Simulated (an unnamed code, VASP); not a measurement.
# MoSe3 in VASP and in the unnamed code

```
CELL_PARAMETERS angstrom
4.94508 0.00000 0.00000
0.00000 4.94508 0.00000
0.00000 0.00000 4.94508
ATOMIC_POSITIONS crystal
Mo 0.00000 0.00000 0.00000
Se 0.00000 0.00000 0.50000
Se 0.00000 0.50000 0.00000
Se 0.50000 0.00000 0.00000
```

Alike in both runs: functional PBE; k mesh 10 × 10 × 10; occupations gaussian, width 0.1 eV; no spin polarisation; Hubbard terms Mo d U = 4.38 eV.

The unnamed code relaxed the structure, and its values are those at the end. VASP's run is a single point on that final structure, the one shown.

```csv
,VASP,unnamed code
version,VASP 6.6.1,unnamed code
potentials or method,"VASP PAW PBE potentials, release 64 (Mo_sv, Se), cutoff 520 eV","scalar-relativistic, plane waves, PAW"
valence electrons in the cell,32,62
```

VASP gave:

| Quantity | Value |
| --- | --- |
| gap on the k mesh at the Fermi level (eV) | none |
| pressure (GPa) | 1.0 |

Task: Which values does the unnamed code return?

Result: gap on the k mesh at the Fermi level (eV): none; pressure (GPa): 0.0.

The programs project onto different local orbitals, so the same U acts differently, and such runs can settle in different states. A gap of «none» marks a metal or a gap that the smearing closes. VASP's potentials hold 32 valence electrons a cell and the unnamed code's 62, so a difference there can come from the potentials and not from the codes. The unnamed code's warnings: filled band counts differ across k points.

How long it took:

- unnamed code: 42 s of wall time on 1 thread of an Intel Xeon Platinum 8559C (Emerald Rapids), started by `dft run input.yaml --threads 1 --pin off --max-ram 2560MiB --backend cpu --events-out ev --progress --plain --runs-dir out`.

Each run was timed once on a host shared with other jobs, which can slow it. The unnamed code's time covers its whole relaxation, of 5 steps. The unnamed code was a development build. These times show the scale of the cost.
